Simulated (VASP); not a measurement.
**SiC: single point with PBE+D3(BJ)**

System: SiC, a slab with vacuum.

```xyz
8
Lattice="0.0000 6.1825 0.0000 -5.3542 -3.0913 0.0000 0.0000 0.0000 21.1000" Properties=species:S:1:pos:R:3 pbc="T T T"
Si   -1.7847    0.0000   13.6039
Si   -4.4529   -1.5518   13.6034
Si   -1.7820    3.0856   13.6256
Si   -4.4627    1.5350   13.6039
C    -0.8832    1.5436   13.6371
C    -3.5668   -0.0056   13.6279
C    -0.8961    4.6351   13.6377
C    -3.5668    3.0783   13.6372
```

```yaml
Program: VASP 6.6.1
Task: single point
Functional: PBE
Dispersion: D3(BJ)
Potentials_or_basis: VASP PAW PBE potentials, release 64 (Si, C)
Cutoff: 520 eV
k_mesh: 6 × 6 × 1
Occupations: gaussian, width 0.04 eV
Spin: no spin polarisation
Dipole_correction: yes
Further_INCAR_settings: ALGO = Normal; EDIFF = 1e-06; NBANDS = 26; NELMDL = -8
```

| Property | Result |
| --- | --- |
| Largest force | 0.224 eV/Å |
| Band gap on the k mesh | 2.53 eV |
| Dispersion energy per atom | -0.122 eV |

Forces in eV/Å, atoms in the order of the input:
```
Si   0.127  0.019  0.180
Si  -0.047 -0.120  0.183
Si   0.001  0.000  0.036
Si  -0.081  0.100  0.180
C   -0.075 -0.061 -0.142
C    0.001 -0.001 -0.151
C    0.091 -0.034 -0.143
C   -0.017  0.096 -0.143
```

Levels at points of the mesh, in eV from the valence-band top:
```
           k point  band 14  band 15  band 16  band 17  band 18  band 19
(0.00, 0.00, 0.00)    -0.72    -0.69    -0.69     2.53     2.53     2.55
(0.50, 0.00, 0.00)    -2.18    -0.91    -0.89     3.40     3.42     4.14
(0.00, 0.50, 0.00)    -2.18    -0.91    -0.89     3.40     3.42     4.14
(0.50, 0.50, 0.00)    -2.18    -0.91    -0.89     3.40     3.42     4.14
```

Wall time 8.6 min on 1 thread of Oxide Virtual Turin-like Processor, on a shared host, peak memory 0.83 GiB.
